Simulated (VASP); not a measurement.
# ZnH20Cl2O10 in VASP: a series of runs

The runs below take ZnH20Cl2O10 through single point, with PBE.

All numbers are computed with VASP 6.6.1; they aren't measurements. Logs are shortened: lines on timing, memory, paths and dates and some standing lists are left out, and cuts for length are marked.

### Step 1. The cell of the first run

The cell holds a disordered packing, 33 atoms: a = 6.906 Å, b = 6.906 Å, c = 6.906 Å, α = 90.00°, β = 90.00°, γ = 90.00°.

### Step 2. Single point, PBE

Contents of INCAR:

```
ALGO = Normal ; EDIFF = 1E-6
ENCUT = 520 ; GGA = PE
GGA_COMPAT = F ; ISIF = 2
ISMEAR = -1 ; LASPH = T
LCHARG = F ; LREAL = Auto
LWAVE = F ; NBANDS = 75
NELM = 120 ; PREC = Accurate
SIGMA = 0.05
```

Contents of KPOINTS:

```
k-points
0
Gamma
  1 1 1
```

Contents of POSCAR:

```
ZnH20Cl2O10
1.0
    6.9062330000      0.0000000000      0.0000000000
    0.0000000000      6.9062330000      0.0000000000
    0.0000000000      0.0000000000      6.9062330000
O H Zn Cl
10 20 1 2
Direct
    0.8897035475      0.0410498748      0.9290303411
    0.6387273641      0.4014344723      0.8062716679
    0.0308706642      0.1418428831      0.3734307835
    0.7423149494      0.7252578938      0.4427594609
    0.3615140121      0.5394692012      0.5544556635
    0.1843552049      0.8475387378      0.2147769993
    0.6889428723      0.2805002380      0.2602142152
    0.0851115217      0.7912128073      0.6233209913
    0.0427584763      0.3972788060      0.7433285266
    1.0330667963      0.5174890566      0.1446664195
    0.7597629562     -0.0126697144      0.9616675256
    0.9469706568     -0.0476815653      0.8186083499
    0.5508647044      0.5122618944      0.7602842244
    0.5489823468      0.2978179277      0.7197700975
    0.1512257116      0.2116928288      0.3857674654
   -0.0051837232      0.1510953946      0.5109297645
    0.6344413807      0.7906336204      0.5129569188
    0.7815693447      0.8079947491      0.3282542017
    0.4199539749      0.5087578134      0.4316101122
    0.2869726521      0.6645591019      0.5368194209
    0.0953196916      0.9406140801      0.1867153917
    0.3094451056      0.8575152330      0.1419587205
    0.8223151463      0.2193236168      0.2876097577
    0.5948973920      0.2028602279      0.3548678418
    0.1154898770      0.8846356617      0.5302601288
   -0.0249050387      0.7105899844      0.5606384841
    0.1914357653      0.4026797242      0.7317303080
    0.0055022760      0.2641526864      0.8152635453
    1.0787356870      0.5239180317      0.0058642678
    1.0598107536      0.6475744447      0.2007606752
    0.7221737234      0.4981586923      0.0743965632
    0.5568303299      0.7771964832      1.0230468622
    0.4317838683      0.1498067036      0.5500393630
```

Potentials or basis: VASP PAW PBE potentials, release 64 (O, H, Zn, Cl).

Started as:

```
> cat potpaw_PBE.64/O/POTCAR potpaw_PBE.64/H/POTCAR potpaw_PBE.64/Zn/POTCAR potpaw_PBE.64/Cl/POTCAR > POTCAR
> mpirun -np 1 vasp_gam > vasp.out
```

OUTCAR:

```text
EDIFF = 1E-6
   ENCUT = 520
   GGA = PE
   ISIF = 2
   ISMEAR = -1
   LASPH = T
   LREAL = Auto
   NELM = 120
   PREC = Accurate

 ion  position               nearest neighbor table
   1  0.890  0.041  0.929-  11 1.00  12 1.06
   2  0.639  0.401  0.806-  13 1.03  14 1.12  31 2.05
   3  0.031  0.142  0.373-  15 0.96  16 0.98
   4  0.742  0.725  0.443-  17 1.00  18 1.01
   5  0.362  0.539  0.554-  19 0.96  20 1.01
   6  0.184  0.848  0.215-  21 0.91  22 1.00
   7  0.689  0.281  0.260-  23 1.03  24 1.07  31 1.99
   8  0.085  0.791  0.623-  25 0.93  26 1.04
   9  0.043  0.397  0.743-  27 1.03  28 1.08
  10  0.033  0.517  0.145-  30 1.00  29 1.01  31 2.21
  11  0.760  0.987  0.962-   1 1.00
  12  0.947  0.952  0.819-   1 1.06
  13  0.551  0.512  0.760-   2 1.03
  14  0.549  0.298  0.720-   2 1.12  33 1.75
  15  0.151  0.212  0.386-   3 0.96
  16  0.995  0.151  0.511-   3 0.98
  17  0.634  0.791  0.513-   4 1.00
  18  0.782  0.808  0.328-   4 1.01
  19  0.420  0.509  0.432-   5 0.96
  20  0.287  0.665  0.537-   5 1.01
[... 8 lines left out ...]
  29  0.079  0.524  0.006-  10 1.01
  30  0.060  0.648  0.201-  10 1.00
  31  0.722  0.498  0.074-   7 1.99   2 2.05  10 2.21  32 2.27
  32  0.557  0.777  0.023-  31 2.27
  33  0.432  0.150  0.550-  14 1.75

  LATTYP: Found a simple cubic cell.
 ALAT       =     6.9062330000

  Lattice vectors:

 A1 = (   6.9062330000,   0.0000000000,   0.0000000000)
 A2 = (   0.0000000000,   6.9062330000,   0.0000000000)
 A3 = (   0.0000000000,   0.0000000000,   6.9062330000)

Analysis of symmetry for initial positions (statically):
=====================================================================
 Subroutine PRICEL returns:
 Original cell was already a primitive cell.

 Routine SETGRP: Setting up the symmetry group for a
 simple cubic supercell.

 Subroutine GETGRP returns: Found  1 space group operations
 (whereof  1 operations were pure point group operations)
 out of a pool of 48 trial point group operations.

The static configuration has the point symmetry C_1 .

Analysis of symmetry for dynamics (positions and initial velocities):
=====================================================================
 Subroutine PRICEL returns:
 Original cell was already a primitive cell.

 Routine SETGRP: Setting up the symmetry group for a
 simple cubic supercell.

 Subroutine GETGRP returns: Found  1 space group operations
 (whereof  1 operations were pure point group operations)
 out of a pool of 48 trial point group operations.

The dynamic configuration has the point symmetry C_1 .

 Subroutine INISYM returns: Found  1 space group operations
 (whereof  1 operations are pure point group operations),
 and found     1 'primitive' translations

----------------------------------------------------------------------------------------

                                     Primitive cell

  volume of cell :     329.4001

  direct lattice vectors                    reciprocal lattice vectors
     6.906233000  0.000000000  0.000000000     0.144796737  0.000000000  0.000000000
     0.000000000  6.906233000  0.000000000     0.000000000  0.144796737  0.000000000
     0.000000000  0.000000000  6.906233000     0.000000000  0.000000000  0.144796737

  length of vectors
     6.906233000  6.906233000  6.906233000     0.144796737  0.144796737  0.144796737

  position of ions in fractional coordinates (direct lattice)
     0.889703547  0.041049875  0.929030341
     0.638727364  0.401434472  0.806271668
     0.030870664  0.141842883  0.373430783
     0.742314949  0.725257894  0.442759461
     0.361514012  0.539469201  0.554455664
     0.184355205  0.847538738  0.214776999
[... 25 lines left out ...]
     0.556830330  0.777196483  0.023046862
     0.431783868  0.149806704  0.550039363

  ion indices of the primitive-cell ions
   primitive index   ion index
                 1           1
                 2           2
                 3           3
                 4           4
                 5           5
                 6           6
[... 25 lines left out ...]
                32          32
                33          33

----------------------------------------------------------------------------------------

 KPOINTS: k-points

Automatic generation of k-mesh.
 Grid dimensions read from file:
 generate k-points for:    1    1    1

 Generating k-lattice:

  Cartesian coordinates                     Fractional coordinates (reciprocal lattice)
     0.144796737  0.000000000  0.000000000     1.000000000  0.000000000  0.000000000
     0.000000000  0.144796737  0.000000000     0.000000000  1.000000000  0.000000000
     0.000000000  0.000000000  0.144796737     0.000000000  0.000000000  1.000000000

  Length of vectors
     0.144796737  0.144796737  0.144796737

  Shift w.r.t. Gamma in fractional coordinates (k-lattice)
     0.000000000  0.000000000  0.000000000

 Subroutine IBZKPT returns following result:
 ===========================================

 Found      1 irreducible k-points:

 Following reciprocal coordinates:
            Coordinates               Weight
  0.000000  0.000000  0.000000      1.000000
   k-points           NKPTS =      1   k-points in BZ     NKDIM =      1   number of bands    NBANDS=     75
   number of dos      NEDOS =    301   number of ions     NIONS =     33
   total plane-waves  NPLWV = 157464
   dimension x,y,z NGX =    54 NGY =   54 NGZ =   54
   dimension x,y,z NGXF=   108 NGYF=  108 NGZF=  108
   ions per type =              10  20   1   2
   NGX,Y,Z   is equivalent  to a cutoff of  13.00, 13.00, 13.00 a.u.
   NGXF,Y,Z  is equivalent  to a cutoff of  26.00, 26.00, 26.00 a.u.
 SYSTEM =  unknown system
   PREC   = accura    normal or accurate (medium, high low for compatibility)
   ISTART =      0    job   : 0-new  1-cont  2-samecut
   ICHARG =      2    charge: 1-file 2-atom 10-const
   ISPIN  =      1    spin polarized calculation?
   LNONCOLLINEAR =      F non collinear calculations
   LSORBIT =      F    spin-orbit coupling
   LASPH  =      T    aspherical Exc in radial PAW
   ENCUT  =  520.0 eV  38.22 Ry    6.18 a.u.  12.84 12.84 12.84*2*pi/ulx,y,z
   NELM   =    120;   NELMIN=  2; NELMDL= -5     # of ELM steps
   EDIFF  = 0.1E-05   stopping-criterion for ELM
   LREAL  =      T    real-space projection
   EDIFFG = 0.1E-04   stopping-criterion for IOM
   NSW    =      0    number of steps for IOM
   IBRION =     -1    ionic relax: 0-MD 1-quasi-New 2-CG
   NFREE  =      0    steps in history (QN), initial steepest desc. (CG)
   ISIF   =      2    stress and relaxation
   ISYM   =      2    0-nonsym 1-usesym 2-fastsym
   POTIM  = 0.5000    time-step for ionic-motion
   TEBEG  =    0.0;   TEEND  =   0.0 temperature during run
   PSTRESS=    0.0 pullay stress
   NELECT =     106.0000    total number of electrons
   NUPDOWN=      -1.0000    fix difference up-down
   EMIN   =  10.00;   EMAX   =-10.00  energy-range for DOS
   EFERMI =   0.00;   METHOD = LEGACY
   ISMEAR =    -1;   SIGMA  =   0.05  broadening in eV -4-tet -1-fermi 0-gaus
   EFERMI_NEDOS =   21; number of points for ismear=-14 and -15
   IALGO  =     38    algorithm
   IMIX   =      4    mixing-type and parameters
     AMIX     =   0.40;   BMIX     =  1.00
     AMIX_MAG =   1.60;   BMIX_MAG =  1.00
  volume/ion in A,a.u.               =       9.98        67.36
  Fermi-wavevector in a.u.,A,eV,Ry     =   1.121852  2.119993 17.123638  1.258552
  Thomas-Fermi vector in A             =   2.258508
   LORBIT       =      0    0 simple, 1 ext, 2 COOP (PROOUT), +10 PAW based schemes
   GGA     = PE    functional components
   LHFCALC =     F    Hartree Fock is set to
   AEXX    =    0.0000 exact exchange contribution
   IVDW    =     0    specifies the selected vdW correction
   LEPSILON=     F    determine dielectric tensor
   LRPA    =     F    only Hartree local field effects (RPA)
 non-spin polarized calculation
  energy-cutoff  :      520.00
  volume of cell :      329.40
 maximum number of plane-waves:      4415
 NGX is ok and might be reduce to    50

 number of electron     105.9999983 magnetization

 Free energy of the ion-electron system (eV)
  ---------------------------------------------------
  ext. energy  EPLUGINS =         0.00000000
  ---------------------------------------------------
  free energy    TOTEN  =      -151.45646958 eV

  energy without entropy =     -151.45646958  energy(sigma->0) =     -151.45646958

 E-fermi :  -0.9848     XC(G=0):  -7.6948

 val. band max:       -2.2069969213   @ k =   0.0000   0.0000   0.0000
 cond. band min:       1.7274172261   @ k =   0.0000   0.0000   0.0000
 fundamental gap:      3.9344141473
 Fermi energy:        -0.9847646978

 k-point     1 :       0.0000    0.0000    0.0000
  band No.  band energies     occupation
      1     -21.9373      2.00000
      2     -21.5508      2.00000
      3     -21.3392      2.00000
      4     -21.0500      2.00000
      5     -20.9652      2.00000
      6     -20.6786      2.00000
[... 57 lines left out ...]
     64       6.8270      0.00000
     65       7.0699      0.00000
 [bands above 65 left out]

------------------------ aborting loop because EDIFF is reached ----------------------------------------

  FORCE on cell =-STRESS in cart. coord.  units (eV):
  Direction    XX          YY          ZZ          XY          YZ          ZX
  --------------------------------------------------------------------------------------
  -------------------------------------------------------------------------------------
  Total       -1.1811532      4.6471327     -2.7805237     -2.1487768     -0.2201068     -0.3960967
  in kB       -5.7450411     22.6033066    -13.5242600    -10.4514901     -1.0705830     -1.9265846
  external PRESSURE =       1.1113352 kB  Pullay stress =       0.0000000 kB

 VOLUME and BASIS-vectors are now :
 -----------------------------------------------------------------------------
  energy-cutoff  :      520.00
  volume of cell :      329.40
      direct lattice vectors                 reciprocal lattice vectors
     6.906233000  0.000000000  0.000000000     0.144796737  0.000000000  0.000000000
     0.000000000  6.906233000  0.000000000     0.000000000  0.144796737  0.000000000
     0.000000000  0.000000000  6.906233000     0.000000000  0.000000000  0.144796737

 POSITION                                       TOTAL-FORCE (eV/Angst)
 -----------------------------------------------------------------------------------
      6.14450      0.28350      6.41610         1.185817     -1.189229     -1.707443
      4.41120      2.77240      5.56830        -2.366810      0.588577     -1.158664
      0.21320      0.97960      2.57900        -1.199034      0.023790      1.017538
      5.12660      5.00880      3.05780         0.249618      0.766895     -0.848476
      2.49670      3.72570      3.82920        -0.493929      1.810599      0.125081
      1.27320      5.85330      1.48330         2.935922     -3.174541      0.909958
[... 25 lines left out ...]
      3.84560      5.36750      0.15917         0.180430     -0.102200     -0.080601
      2.98200      1.03460      3.79870         0.067738     -1.329842      0.256004
 -----------------------------------------------------------------------------------
    total drift:                               -0.009932     -0.005475      0.003626

  FREE ENERGIE OF THE ION-ELECTRON SYSTEM (eV)
  ---------------------------------------------------
  free  energy   TOTEN  =      -151.4564695799 eV

  energy  without entropy=     -151.4564695799  energy(sigma->0) =     -151.45646958
```

Wall time 64 s (1 thread of Intel Xeon (Emerald Rapids), shared host); peak memory 0.38 GiB.

What came out:

```yaml
Free_energy: -151.4565 eV
Pressure: 0.1 GPa
Largest_force: 4.419 eV/Å
Band_gap_on_the_k_mesh: 3.93 eV
```

Forces on the atoms (eV/Å):
```
O    1.186 -1.189 -1.707
O   -2.367  0.589 -1.159
O   -1.199  0.024  1.018
O    0.250  0.767 -0.848
O   -0.494  1.811  0.125
O    2.936 -3.175  0.910
O    0.616 -1.292  0.409
O   -1.675 -2.140  1.187
O    1.224 -2.410  1.692
O   -1.228 -0.517 -1.360
H    0.567  0.197 -0.418
H   -0.955  0.972  1.775
H    1.161 -0.772  0.374
H    1.529  0.347  1.216
H    0.907  0.460 -0.489
H   -0.381  0.097 -0.171
H    0.691 -0.113 -0.698
H   -0.986 -0.570  1.456
H    0.247 -0.192 -0.244
H    0.223 -1.054  0.483
H   -2.064  3.124 -1.135
H   -0.948  0.007  0.233
H   -0.648  0.857 -0.245
H    0.374  1.259 -0.776
H    0.492  1.722 -1.749
H    1.004  1.121  0.925
H   -1.971 -0.273 -0.265
H    0.600  2.415 -1.155
H   -0.278 -0.143  0.737
H    0.792  0.253 -0.325
Zn   0.147 -0.751  0.030
Cl   0.180 -0.102 -0.081
Cl   0.068 -1.330  0.256
```

Caveat: the k points lie up to 0.91 Å⁻¹ apart.

[end of part 1 of 3]
